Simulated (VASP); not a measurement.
# Ba2Si7 (P1) in VASP: single point with PBE

Aim: the single point of Ba2Si7 with PBE.

All numbers are computed with VASP 6.6.1; they aren't measurements. Logs are shortened: lines on timing, memory, paths and dates and some standing lists are left out, and cuts for length are marked.

## (1) The cell of the first run

The typed cell holds 9 atoms: a = 5.192 Å, b = 5.123 Å, c = 9.331 Å, α = 90.23°, β = 88.96°, γ = 120.07°.

## (2) Single point, PBE

Contents of INCAR:

```
PREC = Accurate
ENCUT = 500
EDIFF = 1E-6
ISMEAR = -1
SIGMA = 0.0999
LREAL = F
LASPH = T
NELM = 120
ALGO = Normal
ISIF = 2
LWAVE = F
LCHARG = F
GGA = PE
NBANDS = 34
GGA_COMPAT = F
```

Contents of KPOINTS:

```
Automatic mesh
0
Gamma
  4 4 2
  0 0 0.5
```

Contents of POSCAR:

```
Ba2Si7
1.0
    5.1919570000      0.0167080000      0.0468520000
   -2.5815090000      4.4254190000     -0.0102200000
    0.0847010000      0.0275680000      9.3302070000
Ba Si
2 7
Direct
    0.3552640000      0.6433370000      0.2334620000
    0.7080190000      0.3287310000      0.8056980000
    0.3087170000      0.7107030000      0.9081940000
    0.5802860000      0.1964600000      0.1067220000
    0.2872070000      0.6573630000      0.5938090000
    0.6141490000      0.3161780000      0.3599800000
    0.1127870000      0.9375740000      0.3501470000
    0.9993270000      0.0077330000      0.6697960000
    0.0765620000      0.1102600000      0.0545580000
```

Potentials or basis: VASP PAW PBE potentials, release 64 (Ba_sv, Si).

Command:

```console
$ cat potpaw_PBE.64/Ba_sv/POTCAR potpaw_PBE.64/Si/POTCAR > POTCAR
$ mpirun -np 1 vasp_std > vasp.out
```

OUTCAR:

```text
PREC = Accurate
   ENCUT = 500
   EDIFF = 1E-6
   ISMEAR = -1
   LREAL = F
   LASPH = T
   NELM = 120
   ISIF = 2
   GGA = PE

 ion  position               nearest neighbor table
   1  0.355  0.643  0.233-   7 2.62   4 2.73   6 2.89   9 2.90   3 3.08   6 3.23   4 3.26   7 3.36
                             5 3.38   6 3.52   7 3.62   9 3.66   4 3.71   9 3.77
   2  0.708  0.329  0.806-   4 2.88   3 2.91   3 2.93   8 3.00   5 3.24   8 3.27   8 3.46   9 3.55
                             3 3.61   5 3.62   9 3.67   5 3.92
   3  0.309  0.711  0.908-   4 2.86   2 2.91   2 2.93   5 2.94   9 3.01   1 3.08   9 3.15   2 3.61

   4  0.580  0.196  0.107-   6 2.43   9 2.48   1 2.73   3 2.86   9 2.86   2 2.88   7 3.07   1 3.26
                             1 3.71
   5  0.287  0.657  0.594-   8 2.93   3 2.94   8 2.97   7 3.07   2 3.24   1 3.38   2 3.62   2 3.92

   6  0.614  0.316  0.360-   7 2.34   4 2.43   1 2.89   7 2.93   1 3.23   1 3.52
   7  0.113  0.938  0.350-   6 2.34   1 2.62   6 2.93   9 2.94   4 3.07   5 3.07   8 3.08   1 3.36
                             1 3.62
   8  0.999  0.008  0.670-   5 2.93   5 2.97   2 3.00   7 3.08   2 3.27   2 3.46
   9  0.077  0.110  0.055-   4 2.48   4 2.86   1 2.90   7 2.94   3 3.01   3 3.15   2 3.55   1 3.66
                             2 3.67   1 3.77

  LATTYP: Found a triclinic cell.
 ALAT       =     5.1921952734
 B/A-ratio  =     0.9867389554
 C/A-ratio  =     1.7970495505
 COS(alpha) =     0.0040166326
 COS(beta)  =     0.0181099576
 COS(gamma) =     0.5010874734

  Lattice vectors:

 A1 = (  -5.1919570000,  -0.0167080000,  -0.0468520000)
 A2 = (  -2.5815090000,   4.4254190000,  -0.0102200000)
 A3 = (  -0.0847010000,  -0.0275680000,  -9.3302070000)

Analysis of symmetry for initial positions (statically):
=====================================================================
 Subroutine PRICEL returns:
 Original cell was already a primitive cell.

 Routine SETGRP: Setting up the symmetry group for a
 triclinic supercell.

 Subroutine GETGRP returns: Found  1 space group operations
 (whereof  1 operations were pure point group operations)
 out of a pool of  2 trial point group operations.

The static configuration has the point symmetry C_1 .

Analysis of symmetry for dynamics (positions and initial velocities):
=====================================================================
 Subroutine PRICEL returns:
 Original cell was already a primitive cell.

 Routine SETGRP: Setting up the symmetry group for a
 triclinic supercell.

 Subroutine GETGRP returns: Found  1 space group operations
 (whereof  1 operations were pure point group operations)
 out of a pool of  2 trial point group operations.

[... 115 lines left out ...]
   PSTRESS=    0.0 pullay stress
   NELECT =      48.0000    total number of electrons
   NUPDOWN=      -1.0000    fix difference up-down
   EMIN   =  10.00;   EMAX   =-10.00  energy-range for DOS
   EFERMI =   0.00;   METHOD = LEGACY
   ISMEAR =    -1;   SIGMA  =   0.10  broadening in eV -4-tet -1-fermi 0-gaus
   EFERMI_NEDOS =   21; number of points for ismear=-14 and -15
   IALGO  =     38    algorithm
   IMIX   =      4    mixing-type and parameters
     AMIX     =   0.40;   BMIX     =  1.00
     AMIX_MAG =   1.60;   BMIX_MAG =  1.00
  volume/ion in A,a.u.               =      23.86       161.03
  Fermi-wavevector in a.u.,A,eV,Ry     =   0.993508  1.877457 13.429735  0.987058
  Thomas-Fermi vector in A             =   2.125394
   LORBIT       =      0    0 simple, 1 ext, 2 COOP (PROOUT), +10 PAW based schemes
   GGA     = PE    functional components
   LHFCALC =     F    Hartree Fock is set to
   AEXX    =    0.0000 exact exchange contribution
   IVDW    =     0    specifies the selected vdW correction
   LEPSILON=     F    determine dielectric tensor
   LRPA    =     F    only Hartree local field effects (RPA)
 non-spin polarized calculation
  energy-cutoff  :      500.00
  volume of cell :      214.76
 maximum number of plane-waves:      5468
 NGX is ok and might be reduce to    40

 number of electron      48.0000000 magnetization

 Free energy of the ion-electron system (eV)
  ---------------------------------------------------
  ext. energy  EPLUGINS =         0.00000000
  ---------------------------------------------------
  free energy    TOTEN  =       -34.84321556 eV

  energy without entropy =      -34.64444560  energy(sigma->0) =      -34.74383058

 E-fermi :   4.9141     XC(G=0):  -9.5482

 val. band max:        4.8835271909   @ k =   0.0000   0.0000   0.2500
 cond. band min:       4.9172765327   @ k =   0.5000   0.0000   0.2500
 fundamental gap:      0.0337493418
 Fermi energy:         4.9141330714

 k-point     1 :       0.0000    0.0000    0.2500
  band No.  band energies     occupation
      1     -22.3798      2.00000
      2     -22.2719      2.00000
      3      -8.3917      2.00000
      4      -8.3415      2.00000
      5      -7.9837      2.00000
      6      -7.8662      2.00000
[... 581 lines left out ...]
     33       8.2288      0.00000
     34       8.6130      0.00000

------------------------ aborting loop because EDIFF is reached ----------------------------------------

  FORCE on cell =-STRESS in cart. coord.  units (eV):
  Direction    XX          YY          ZZ          XY          YZ          ZX
  --------------------------------------------------------------------------------------
  -------------------------------------------------------------------------------------
  Total        4.6777258     10.6398034      2.2379568     -3.2889604     -1.1741407     -2.2686198
  in kB       34.8974272     79.3765559     16.6959196    -24.5367646     -8.7594895    -16.9246759
  external PRESSURE =      43.6566342 kB  Pullay stress =       0.0000000 kB

 VOLUME and BASIS-vectors are now :
 -----------------------------------------------------------------------------
  energy-cutoff  :      500.00
  volume of cell :      214.76
      direct lattice vectors                 reciprocal lattice vectors
     5.191957000  0.016708000  0.046852000     0.192263439  0.112149510 -0.002076765
    -2.581509000  4.425419000 -0.010220000    -0.000719864  0.225545857 -0.000659886
     0.084701000  0.027568000  9.330207000    -0.000966247 -0.000316108  0.107188464

 POSITION                                       TOTAL-FORCE (eV/Angst)
 -----------------------------------------------------------------------------------
      0.20351      2.85941      2.18832         1.775066     -2.231908      0.124933
      2.89563      1.48881      7.54714        -1.570499      0.718942     -1.258916
     -0.15492      3.17535      8.48084         0.331692     -0.181695      0.311854
      2.51470      0.88206      1.02092        -0.128026      1.690189      0.244065
     -0.15553      2.93028      5.54710        -0.002863      0.311630      0.466074
      2.40291      1.41941      3.38423         1.328424     -0.120473      0.732911
     -1.80511      4.16070      3.26265        -2.611909      1.082053      1.948571
      5.22523      0.06938      6.29608         0.795149     -0.170517     -1.261505
      0.11749      0.49073      0.51150         0.082966     -1.098221     -1.307987
 -----------------------------------------------------------------------------------
    total drift:                                0.000667     -0.000245      0.000305

  FREE ENERGIE OF THE ION-ELECTRON SYSTEM (eV)
  ---------------------------------------------------
  free  energy   TOTEN  =       -34.8432155582 eV

  energy  without entropy=      -34.6444455994  energy(sigma->0) =      -34.74383058
```

OSZICAR:

```text
N       E                     dE             d eps       ncg     rms          rms(c)
DAV:   1     0.216348023281E+03    0.21635E+03   -0.18557E+04  1088   0.115E+03
DAV:   2    -0.174759134182E+02   -0.23382E+03   -0.22294E+03  1456   0.203E+02
DAV:   3    -0.357447169460E+02   -0.18269E+02   -0.17745E+02  1448   0.541E+01
DAV:   4    -0.363303357085E+02   -0.58562E+00   -0.58313E+00  1648   0.932E+00
DAV:   5    -0.363397729436E+02   -0.94372E-02   -0.94330E-02  1432   0.120E+00    0.136E+01
DAV:   6    -0.349823621570E+02    0.13574E+01   -0.44045E+00  1302   0.803E+00    0.682E+00
DAV:   7    -0.348701399507E+02    0.11222E+00   -0.13440E+00  1288   0.443E+00    0.456E+00
DAV:   8    -0.348480807032E+02    0.22059E-01   -0.23558E-01  1262   0.194E+00    0.738E-01
DAV:   9    -0.348436657939E+02    0.44149E-02   -0.29997E-02  1470   0.728E-01    0.459E-01
DAV:  10    -0.348431012307E+02    0.56456E-03   -0.53287E-03  1294   0.295E-01    0.237E-01
DAV:  11    -0.348432024065E+02   -0.10118E-03   -0.10898E-03  1318   0.132E-01    0.996E-02
DAV:  12    -0.348432024112E+02   -0.47021E-08   -0.17541E-04  1350   0.575E-02    0.336E-02
DAV:  13    -0.348432156986E+02   -0.13287E-04   -0.31131E-05  1280   0.260E-02    0.685E-03
DAV:  14    -0.348432155582E+02    0.14042E-06   -0.26627E-06  1048   0.737E-03
   1 F= -.34843216E+02 E0= -.34743831E+02  d E =-.198770E+00
```

It took 3 min on 1 thread of Intel Xeon 8481C, shared host; peak memory 0.36 GiB.

Results:

```yaml
Free_energy: -34.8432 eV
Pressure: 4.4 GPa
Largest_force: 3.434 eV/Å
Band_gap_on_the_k_mesh: zero (bands 24 and 25 overlap by 0.41 eV)
```

Forces on the atoms (eV/Å):
```
Ba   1.775 -2.232  0.125
Ba  -1.570  0.719 -1.259
Si   0.332 -0.182  0.312
Si  -0.128  1.690  0.244
Si  -0.003  0.312  0.466
Si   1.328 -0.120  0.733
Si  -2.612  1.082  1.949
Si   0.795 -0.171 -1.262
Si   0.083 -1.098 -1.308
```

Stress tensor (GPa, compression positive):
```
 3.49 -2.45 -1.69
-2.45  7.94 -0.88
-1.69 -0.88  1.67
```

Levels at points of the mesh, in eV from the Fermi level:
```tsv
k point	band 22	band 23	band 24	band 25	band 26	band 27
(0.00, 0.00, 0.25)	-1.19	-0.80	-0.61	-0.29	-0.03	0.65
```

Caveat: the stress differs along the axes, from 2 to 8 GPa; spin-orbit coupling is left out, which moves the levels of the heavy elements; forces of over 1 eV/Å act on the atoms, so gaps and moduli don't describe the material at rest.

The gap in the log of VASP goes by the Fermi energy; the results here count the filled bands.